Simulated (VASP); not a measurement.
A run of VASP 6.6.1 is set up as follows.

File INCAR:

```
SYSTEM = MoSe2
PREC = Accurate
ENCUT = 400
EDIFF = 1E-6
ISMEAR = 0
SIGMA = 0.1
LREAL = .False.
LASPH = .True.
NELM = 120
ALGO = Normal
ISIF = 2
LWAVE = .False.
LCHARG = .False.
LDIPOL = .True.
IDIPOL = 3
DIPOL = 0.5 0.5 0.500
GGA = PE
IVDW = 12
NBANDS = 20
GGA_COMPAT = .False.
NELMDL = -8
```

Contents of KPOINTS:

```
Automatic mesh
0
Gamma
  15 15 1
  0 0 0
```

The input POSCAR:

```
MoSe2
1.0
    3.1800000000      0.0000000000      0.0000000000
   -1.5900000000      2.7539607840      0.0000000000
    0.0000000000      0.0000000000     32.0000000000
Mo Se
1 2
Direct
    0.0000000000      0.0000000000      0.5000000000
    0.3333333333      0.6666666667      0.5542500000
    0.6666666667      0.3333333333      0.4457500000
```

Potentials or basis: VASP PAW PBE potentials, release 64 (Mo_sv, Se).

Command:

```console
$ cat potpaw_PBE.64/Mo_sv/POTCAR potpaw_PBE.64/Se/POTCAR > POTCAR
$ mpirun -np 1 vasp_std > vasp.out
```

Question: What does it give for the band gap on the k mesh?

Answer: Zero (bands 13 and 14 overlap by 0.29 eV).

Question: Estimate the largest force.

Answer: 0.400 eV/Å.

Question: What does it give for the dispersion energy per atom?

Answer: -0.366 eV.

Forces in eV/Å, atoms in the order of the input:
```
Mo   0.000  0.000  0.000
Se   0.000  0.000  0.400
Se   0.000  0.000 -0.400
```

Time and hardware: the PBE+D3(BJ) single point behind this (3 atoms in its input) took 2.1 min (wall time) on one MPI rank of Intel Xeon 8481C. The host was shared with other jobs.
